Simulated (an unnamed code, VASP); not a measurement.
**B2Sb3Os in VASP and in the unnamed code**

Contents of INCAR:

```
SYSTEM = B2Sb3Os
PREC = Accurate
ENCUT = 600
EDIFF = 1E-6
ISMEAR = 0
SIGMA = 0.1
LREAL = .False.
LASPH = .True.
NELM = 100
ALGO = Fast
ISIF = 3
LWAVE = .False.
LCHARG = .False.
GGA = PE
IBRION = 2
NSW = 90
EDIFFG = -0.04
```

Contents of KPOINTS:

```
Automatic mesh
0
Gamma
  6 6 2
  0 0 0
```

POSCAR

```
B2Sb3Os
1.0
    3.7034584600      0.0000000000      0.0000000000
    0.0000000000      3.7034584600      0.0000000000
    0.0000000000      0.0000000000      8.1241725000
B Sb Os
2 3 1
Direct
    0.0000000000      0.5000000000      0.7372320300
    0.5000000000      0.0000000000      0.2627679700
    0.5000000000      0.5000000000      0.0000000000
    0.0000000000      0.5000000000      0.3774000100
    0.5000000000      0.0000000000      0.6225999900
    0.0000000000      0.0000000000      0.0000000000
```

Input for the unnamed code:

```yaml
crystal:
  lattice:
    - [3.70345846, 0.0, 0.0]
    - [0.0, 3.70345846, 0.0]
    - [0.0, 0.0, 8.1241725]
  atoms:
    - { symbol: B, position: [0.0, 0.5, 0.73723203] }
    - { symbol: B, position: [0.5, 0.0, 0.26276797] }
    - { symbol: Sb, position: [0.5, 0.5, 0.0] }
    - { symbol: Sb, position: [0.0, 0.5, 0.37740001] }
    - { symbol: Sb, position: [0.5, 0.0, 0.62259999] }
    - { symbol: Os, position: [0.0, 0.0, 0.0] }
basis:
  ecutwfc: 420
kpoints:
  mp_grid: { grid: [6, 6, 2] }
hamiltonian:
  xc: pbe
scf:
  occupations: { method: gaussian, width: 0.1 }
  lower_state_search: "off"
output:
  forces: true
  stress: true
  eigenvalues: true
relax:
  adjacent_minimum: "off"
  f_tol: 0.04
  max_steps: 70
  cell: { stress_tol: 0.4 }
```

Change from the starting cell: species swapped into the Hf2CuSb3 type (P-4m2, No. 115).

Alike in both runs: task relaxation of cell and atoms; functional PBE; k mesh 6 × 6 × 2; occupations gaussian, width 0.1 eV; no spin polarisation.

|  | VASP | unnamed code |
| --- | --- | --- |
| version | VASP 6.6.1 | unnamed code |
| potentials or method | VASP PAW PBE potentials, release 64 (B, Sb, Os) | scalar-relativistic, plane waves, PAW |
| plane-wave cutoff (eV) | 600 | 420 |
| valence electrons in the cell | 29 | 67 |

The unnamed code gave:

- gap on the k mesh at the Fermi level, each at its own relaxed structure (eV): none
- relaxed volume (Å³/atom): 20.58
- relaxed length of the cell vector where the two differ most in proportion (Å): 7.553

What did VASP give for the same quantities?

gap on the k mesh at the Fermi level, each at its own relaxed structure (eV): none; relaxed volume (Å³/atom): 20.68; relaxed length of the cell vector where the two differ most in proportion (Å): 7.577.

A gap of «none» marks a metal or a gap that the smearing closes. VASP's potentials hold 29 valence electrons a cell and the unnamed code's 67, so a difference there can come from the potentials and not from the codes.

The k mesh is coarse, so the values compare programs but aren't converged. Neither program's run includes spin-orbit coupling.

Cost of the runs:

- unnamed code: 158 s of wall time on 1 thread of an Arm Neoverse V2, started by `dft run input.yaml --threads 1 --pin off --max-ram 2560MiB --backend cpu --events-out ev --progress --plain --runs-dir out`.

Each time is that of a single run on a host shared with other jobs, which can slow it. The unnamed code's time covers its whole relaxation, of 19 steps. The unnamed code was a development build.
